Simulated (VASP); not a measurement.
Ti7SiO15 (a cell with a defect), 23 atoms in the cell. The cell holds a defect, 23 atoms: a = 6.567 Å, b = 6.567 Å, c = 5.927 Å, α = 90.00°, β = 90.00°, γ = 90.00°. 

```yaml
Program: VASP 6.6.1
Task: single point
Functional: PBE
Potentials_or_basis: VASP PAW PBE potentials, release 64 (Ti_sv, Si, O)
Cutoff: 520 eV
k_mesh: 1 × 1 × 1, shifted
Occupations: fermi-dirac, width 0.01 eV
Spin: no spin polarisation
Dipole_correction: no
Further_INCAR_settings: ALGO = Normal; EDIFF = 1e-06; NBANDS = 106
```

Potentials or basis: VASP PAW PBE potentials, release 64 (Ti_sv, Si, O).

The run is started by

```bash
$ cat potpaw_PBE.64/Ti_sv/POTCAR potpaw_PBE.64/Si/POTCAR potpaw_PBE.64/O/POTCAR > POTCAR
$ mpirun -np 1 vasp_std > vasp.out
```

Hardware: 1 thread of Intel Xeon 8481C, with other jobs on the host.

Question: How long does it take, and how much memory?

Answer: Wall time 4.6 min on 1 thread of Intel Xeon 8481C (shared host), peak memory 0.37 GiB. Counts: scf iterations 20, k points 4.
